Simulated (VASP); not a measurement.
Set up this calculation in VASP 6.6.1, as the native input.

| Property | Result |
| --- | --- |
| Task | single point |
| Functional | PBEsol |
| Potentials or basis | VASP PAW PBE potentials, release 64 (Si, H, O) |
| Cutoff | 520 eV |
| k mesh | 1 × 1 × 1 |
| Occupations | fermi-dirac, width 0.02 eV |
| Spin | no spin polarisation |
| Dipole correction | no |
| Further INCAR settings | ALGO = Normal; EDIFF = 1e-06; NBANDS = 42 |

The structure of SiH6O lies in POSCAR:

```
SiH6O
1.0
    7.6735910000      0.0000000000      0.0000000000
    0.0000000000      7.6735910000      0.0000000000
    0.0000000000      0.0000000000      7.6735910000
Si H O
3 18 3
Direct
    0.7223215311      0.8136607750      0.0466926111
    0.3591147873      1.1128948624      0.8565481272
    0.4620652834      0.1565368808      0.3895959532
    0.9024067089      0.9027976602      0.0633341026
    0.7317434562      0.6387361536      0.1123333261
    0.5740988802      0.8636895034      0.1745206384
    0.6874877746      0.8873420541     -0.1299391641
    0.3343545414      1.0030245292      1.0043798269
    0.5160426194      1.0480490816      0.7598789146
    0.1582049395      1.0776310596      0.7942695929
    0.4274139709      1.3029362654      0.9305812624
    0.4527215485     -0.0218281115      0.4241169486
    0.5328795866      0.2903464623      0.5260770349
    0.5748807827      0.1871353321      0.2112830877
    0.2703427900      0.1817011097      0.4081791693
    0.9786031077      0.6218991864      0.7373731542
    1.0462116107      0.5789727391      0.5653676356
    0.9092483558      0.1792902436      0.6809328253
    0.9946712041      0.0616660440      0.5207991930
    0.0888501876      0.4707704646      0.3175175742
   -0.0830510774      0.3554137822      0.3480378352
    1.0633222438      0.6745733516      0.6672755950
    0.8930369106      0.1081892428      0.5810447807
   -0.0236004238      0.4654665593      0.3851782041
```

These files were run (other wordings do the same):

INCAR

```
PREC = Accurate ; ENCUT = 520
EDIFF = 1E-6 ; ISMEAR = -1
SIGMA = 0.02 ; LREAL = False
LASPH = True ; NELM = 120
ALGO = Normal ; ISIF = 2
LWAVE = False ; LCHARG = True
GGA = PS ; LELF = True
LVHAR = True ; NBANDS = 42
GGA_COMPAT = False
```

KPOINTS

```
regular mesh
0
Gamma
  1 1 1
```

Potentials or basis: VASP PAW PBE potentials, release 64 (Si, H, O).

Launch:

```sh
$ cat potpaw_PBE.64/Si/POTCAR potpaw_PBE.64/H/POTCAR potpaw_PBE.64/O/POTCAR > POTCAR
$ mpirun -np 1 vasp_gam > vasp.out
```

Results of the run:

The pressure is -0.8 GPa and the largest force is 3.843 eV/Å.

Caveat: the k points lie up to 0.82 Å⁻¹ apart, too coarse for converged energies, forces and pressures; the atoms stand as in a frame of molecular dynamics; the PAW data sets were made with another functional, which shifts forces and pressure a little.

Run time: 48 s on 1 thread of Intel Xeon 8481C (shared host), peak memory 0.48 GiB.
